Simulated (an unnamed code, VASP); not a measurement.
## One calculation of HgTe, two programs

```
CELL_PARAMETERS angstrom
4.80727 0.00000 0.00000
-2.40363 4.16322 0.00000
0.00000 0.00000 9.82096
ATOMIC_POSITIONS crystal
Hg 0.69077 0.69077 0.00000
Hg 0.30923 0.00000 0.66667
Hg 0.00000 0.30923 0.33333
Te 0.51131 0.51131 0.50000
Te 0.48869 0.00000 0.16667
Te 0.00000 0.48869 0.83333
```

Alike in both runs: task single point; functional r2SCAN; k mesh 6 × 6 × 4; occupations gaussian, width 0.05 eV; no spin polarisation.

```csv
,VASP,unnamed code
version,VASP 6.6.1,unnamed code
potentials or method,"VASP PAW PBE potentials, release 64 (Hg, Te)","scalar-relativistic, plane waves, PAW"
plane-wave cutoff (eV),550,500
valence electrons in the cell,54,108
```

VASP gave:

```
gap on the k mesh at the Fermi level (eV)                     : 1.01
least direct gap on the mesh (eV)                             : 1.01
pressure (GPa)                                                : 0.6
traceless stress, the component that is largest in VASP (GPa) : 1.02
rms of the force components (eV/Å)                            : 0.019
```

Estimate the unnamed code's values.

gap on the k mesh at the Fermi level (eV): 1.03; least direct gap on the mesh (eV): 1.03; pressure (GPa): 0.4; traceless stress, the component that is largest in VASP (GPa): 1.01; rms of the force components (eV/Å): 0.004.

VASP's potentials were made for PBE, not for r2SCAN. Atom by atom the forces differ by 0.016 eV/Å (rms over components). VASP's potentials hold 54 valence electrons a cell and the unnamed code's 108, so a difference there can come from the potentials and not from the codes.

Neither program's run includes spin-orbit coupling.

Run times:

- unnamed code: 68 s of wall time on 1 thread of an Intel Xeon at 2.5 GHz (Skylake/Cascade Lake), started by `dft run input.yaml --threads 1 --pin off --max-ram 2560MiB --backend cpu --events-out ev --progress --plain --runs-dir out`.

Each time is that of a single run on a host shared with other jobs, which can slow it. A time includes anything else that the run computed. The unnamed code was a development build.
